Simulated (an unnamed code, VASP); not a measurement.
# Two plane-wave programs on CuSi16

```
Si Cu
1.0
     0.00000    5.43000    5.43000
     5.43000    0.00000    5.43000
     5.43000    5.43000    0.00000
Si Cu
16 1
Direct
  0.99902 0.99943 0.00169
  0.12280 0.12216 0.13284
  0.00160 0.99838 0.50222
  0.12388 0.12382 0.62404
  0.99896 0.49992 0.00156
  0.12501 0.62507 0.12472
  0.99903 0.50104 0.49907
  0.12366 0.62888 0.62382
  0.50092 0.99884 0.00121
  0.62469 0.12586 0.12475
  0.50148 0.99945 0.49908
  0.63223 0.12232 0.62309
  0.49950 0.50036 0.99948
  0.62464 0.62451 0.12471
  0.50135 0.50002 0.49903
  0.62468 0.62510 0.62499
  0.25238 0.24772 0.75314
```

Alike in both runs: functional PBE; dispersion D3(BJ); k mesh 2 × 2 × 2; occupations gaussian, width 0.05 eV; collinear spin.

The unnamed code relaxed the structure, and its values are those at the end. VASP's run is a single point on that final structure, the one shown.

|  | VASP | unnamed code |
| --- | --- | --- |
| version | VASP 6.6.1 | unnamed code |
| potentials or method | VASP PAW PBE potentials, release 64 (Si, Cu) | scalar-relativistic, plane waves, PAW |
| plane-wave cutoff (eV) | 520 | 420 |
| valence electrons in the cell | 75 | 83 |

```csv
,VASP,unnamed code,unnamed code less VASP
rms of the force components (eV/Å),0.007,0.002,-0.0045
net moment per atom (μB),0.00,0.00,-0.002
```

VASP's potentials hold 75 valence electrons a cell and the unnamed code's 83, so a difference there can come from the potentials and not from the codes. The unnamed code's warnings: seeded moment not kept.

The k mesh is coarse, so the values compare programs but aren't converged.

Time and hardware:

- unnamed code: 51 s of wall time on 2 threads of an Arm Neoverse V1, started by `dft run input.yaml --threads 2 --pin off --max-ram 5120MiB --backend cpu --events-out ev --progress --plain --runs-dir out`.

Each time is that of a single run on a host shared with other jobs, which can slow it. The unnamed code's time covers its whole relaxation, of 5 steps. The unnamed code was a development build.
